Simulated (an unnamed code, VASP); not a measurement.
## One calculation of Si62C, two programs

```xyz
63
Lattice="10.8600 0.0000 0.0000 0.0000 10.8600 0.0000 0.0000 0.0000 10.8600" Properties=species:S:1:pos:R:3 pbc="T T T"
Si    5.4372   -0.0012    0.0069
Si    6.7726    1.3688    1.3729
Si    8.1457    2.7250    0.0012
Si    9.5012    4.1451    1.2872
Si    8.1391   -0.0015    2.7089
Si    9.4938    1.3705    4.0805
Si   -0.1032   -0.0978   -0.0042
Si    1.3082    1.3074    1.3214
Si    2.7065    2.7288    0.0151
Si    4.1283    4.1268    1.3212
Si    5.5335    5.5389   -0.0047
Si    6.9196    7.0852    1.2266
Si    9.2108    9.3759    1.2261
Si    2.6969    0.0025    2.7128
Si    4.0718    1.3643    4.0742
Si    5.4338    2.7383    2.7123
Si    6.8246    4.1269    4.0173
Si    8.1510    5.5400    2.6133
Si    9.5035    6.7930    4.0657
Si    5.4338    0.0018    5.4495
Si    6.8248    1.3074    6.8369
Si    8.1304    2.7285    5.4387
Si    9.5607    4.0672    6.7778
Si    8.1509   -0.0972    8.2499
Si    9.5028    1.3548    9.5036
Si   -0.0334    5.4696   -0.1848
Si    1.2918    6.7948    1.2874
Si    2.7114    8.1508    0.0014
Si    4.0671    9.5241    1.3739
Si    0.0043    2.7190    2.6659
Si    1.3795    4.0561    4.0186
Si    2.7173    5.4316    2.6662
Si    4.0650    6.8024    4.0803
Si    5.4368    8.1572    2.7096
Si    6.7726    9.5229    4.0794
Si    0.0045   -0.0446    5.4290
Si    1.3791    1.3083    6.7669
Si    2.7232    2.7125    5.4232
Si    4.1271    4.0575    6.7677
Si    5.4805    5.4313    5.4288
Si    6.8587    6.7945    6.8545
Si    8.1454    8.1511    5.4353
Si    9.5011    9.4375    6.8552
Si    2.7174   -0.0444    8.1418
Si    4.0651    1.3702    9.5122
Si    5.4802    2.7190    8.1417
Si    6.8592    4.1444    9.5051
Si    8.3305    5.4692    8.1793
Si   -0.1035    8.1442    2.6127
Si    1.3086    9.4706    4.0179
Si    0.0268    5.4085    5.3723
Si    1.3686    6.7349    6.7773
Si    2.7064    8.1653    5.4390
Si    4.1285    9.4708    6.8367
Si    0.0270    2.6618    8.1192
Si    1.3686    4.0674    9.4448
Si    2.7741    5.4096    8.1195
Si    4.0812    6.7931    9.5038
Si    5.5329    8.1448    8.2495
Si    6.9196    9.3764    9.7950
Si   -0.0345    7.9645    8.1803
Si    1.2917    9.4366    9.5053
C     7.7618    8.5343    0.3841
```

Alike in both runs: functional PBE; dispersion D3(BJ); k mesh 1 × 1 × 1; occupations gaussian, width 0.02 eV; no spin polarisation.

The unnamed code relaxed the structure, and its values are those at the end. VASP's run is a single point on that final structure, the one shown.

|  | VASP | unnamed code |
| --- | --- | --- |
| version | VASP 6.6.1 | unnamed code |
| potentials or method | VASP PAW PBE potentials, release 64 (Si, C) | scalar-relativistic, plane waves, PAW |
| plane-wave cutoff (eV) | 520 | 420 |
| valence electrons in the cell | 252 | 252 |

The unnamed code gave:

| Quantity | Value |
| --- | --- |
| rms of the force components (eV/Å) | 0.005 |

Problem. Which values does VASP return?

Solution. rms of the force components (eV/Å): 0.006.

The unnamed code's warnings: dispersion switch in reach.

Run times:

- unnamed code: 28 s of wall time on 4 threads of an Arm Neoverse V2, started by `dft run input.yaml --threads 4 --pin off --max-ram 10240MiB --backend cpu --events-out ev --progress --plain --runs-dir out`.

Each run was timed once on a host shared with other jobs, which can slow it. The unnamed code's time covers its whole relaxation, of 7 steps. The unnamed code was a development build. These times show the scale of the cost.
